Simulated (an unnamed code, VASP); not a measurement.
**Two plane-wave programs on BaMoC2**

```
Ba Mo C
1.0
     3.35571    0.00000    0.00000
     0.00000    3.35571    0.00000
     0.00000    0.00000    7.17706
Ba Mo C
1 1 2
Direct
  0.50000 0.50000 0.00000
  0.50000 0.50000 0.50000
  0.00000 0.50000 0.50000
  0.50000 0.00000 0.50000
```

Alike in both runs: task relaxation of cell and atoms; functional PBE; k mesh 6 × 6 × 4; occupations gaussian, width 0.1 eV; no spin polarisation.

|  | VASP | unnamed code |
| --- | --- | --- |
| version | VASP 6.6.1 | unnamed code |
| potentials or method | VASP PAW PBE potentials, release 64 (Ba_sv, Mo_sv, C), cutoff 600 eV | scalar-relativistic, plane waves, PAW |
| valence electrons in the cell | 32 | 32 |

The unnamed code gave:

| Quantity | Value |
| --- | --- |
| gap on the k mesh at the Fermi level, each at its own relaxed structure (eV) | none |
| relaxed volume (Å³/atom) | 24.10 |
| relaxed length of the cell vector where the two differ most in proportion (Å) | 5.705 |

Estimate VASP's values.

gap on the k mesh at the Fermi level, each at its own relaxed structure (eV): none; relaxed volume (Å³/atom): 24.29; relaxed length of the cell vector where the two differ most in proportion (Å): 5.768.

A gap of «none» marks a metal or a gap that the smearing closes.

Spin-orbit coupling is off throughout. Noted on VASP's run: the volume moved by over 15 %.

How long it took:

- unnamed code: 57 s of wall time on 1 thread of an Arm Neoverse V2, started by `dft run input.yaml --threads 1 --pin off --max-ram 2048MiB --backend cpu --events-out ev --progress --plain --runs-dir out`.

Each run was timed once on a shared host, so it is rough. The unnamed code's time covers its whole relaxation, of 13 steps. The unnamed code was a development build. These times show the scale of the cost.
